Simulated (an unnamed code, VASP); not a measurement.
# One calculation of Mg2SO, two programs

The input POSCAR:

```
Mg2SO
1.0
    3.4367443755      0.0000000000      0.0000000000
   -1.7183721878      2.9763079355      0.0000000000
    0.0000000000      0.0000000000      5.9229709337
O S Mg
1 1 2
Direct
    0.6666666667      0.3333333333     -0.0001914278
    0.3333333333      0.6666666667      0.4870672572
    0.6666666667      0.3333333333      0.6752839056
    0.3333333333      0.6666666667      0.0878402650
```

The input INCAR.step1:

```
PREC = Accurate
ENCUT = 520
ISMEAR = 0
SIGMA = 0.01
LREAL = F
LASPH = T
NELM = 100
NBANDS = 16
GGA = PE
ALGO = Normal
EDIFF = 1E-4
LWAVE = T
LCHARG = F
```

File INCAR.step2:

```
PREC = Accurate
ENCUT = 520
EDIFF = 1E-6
ISMEAR = 0
SIGMA = 0.01
LREAL = F
LASPH = T
NELM = 100
ALGO = Normal
ISIF = 2
LWAVE = F
LCHARG = T
METAGGA = R2SCAN
LMIXTAU = T
LELF = T
LVHAR = T
NBANDS = 16
ISTART = 1
```

File KPOINTS:

```
regular mesh
0
Gamma
  12 12 4
```

Input for the unnamed code:

```yaml
crystal:
  lattice:
    - [3.4367443755, 0.0, 0.0]
    - [-1.7183721878, 2.9763079355, 0.0]
    - [0.0, 0.0, 5.9229709337]
  atoms:
    - { symbol: O, position: [0.6666666667, 0.3333333333, -0.0001914278] }
    - { symbol: S, position: [0.3333333333, 0.6666666667, 0.4870672572] }
    - { symbol: Mg, position: [0.6666666667, 0.3333333333, 0.6752839056] }
    - { symbol: Mg, position: [0.3333333333, 0.6666666667, 0.087840265] }
kpoints:
  mp_grid: { grid: [12, 12, 4] }
  band_path:
    path:
      - [0.0, 0.0, 0.0]
      - [0.5, 0.0, 0.0]
      - [0.3333333333, 0.3333333333, 0.0]
      - [0.0, 0.0, 0.5]
      - [0.5, 0.0, 0.5]
      - [0.3333333333, 0.3333333333, 0.5]
    npoints: 1
hamiltonian:
  xc: r2scan
scf:
  occupations: { method: fixed }
  n_extra_bands: 5
output:
  forces: true
  stress: true
  eigenvalues: true
```

Change from the starting cell: biaxial_xy strain -5.2%.

Alike in both runs: task single point; functional r2SCAN; k mesh 12 × 12 × 4; no spin polarisation.

|  | VASP | unnamed code |
| --- | --- | --- |
| version | VASP 6.6.1 | unnamed code |
| potentials or method | VASP PAW PBE potentials, release 64 (O, S, Mg) | plane waves, PAW |
| plane-wave cutoff (eV) | 520 | 500 |
| occupations | gaussian, width 0.01 eV | fixed |
| valence electrons in the cell | 16 | 32 |

```tsv
	VASP	unnamed code	unnamed code less VASP
gap on the k mesh at the Fermi level (eV)	1.68	1.70	+0.016
pressure (GPa)	9.5	9.9	+0.36
traceless stress, the component that is largest in VASP (GPa)	-2.53	-2.59	-0.065
rms of the force components (eV/Å)	0.005	0.000	-0.0047
```

VASP's potentials were made for PBE, not for r2SCAN. Atom by atom the forces differ by 0.005 eV/Å (rms over components). VASP's potentials hold 16 valence electrons a cell and the unnamed code's 32, so a difference there can come from the potentials and not from the codes.

Time and hardware:

- unnamed code: 7.1 s of wall time on 4 threads (processor not recorded), started by `dft run input.yaml --threads 4 --pin off --max-ram 3686MiB --backend cpu --events-out ev --progress --plain --runs-dir out`.

Each time is that of a single run on a host shared with other jobs, which can slow it. A time includes anything else that the run computed. The unnamed code was a development build. These times show the scale of the cost.
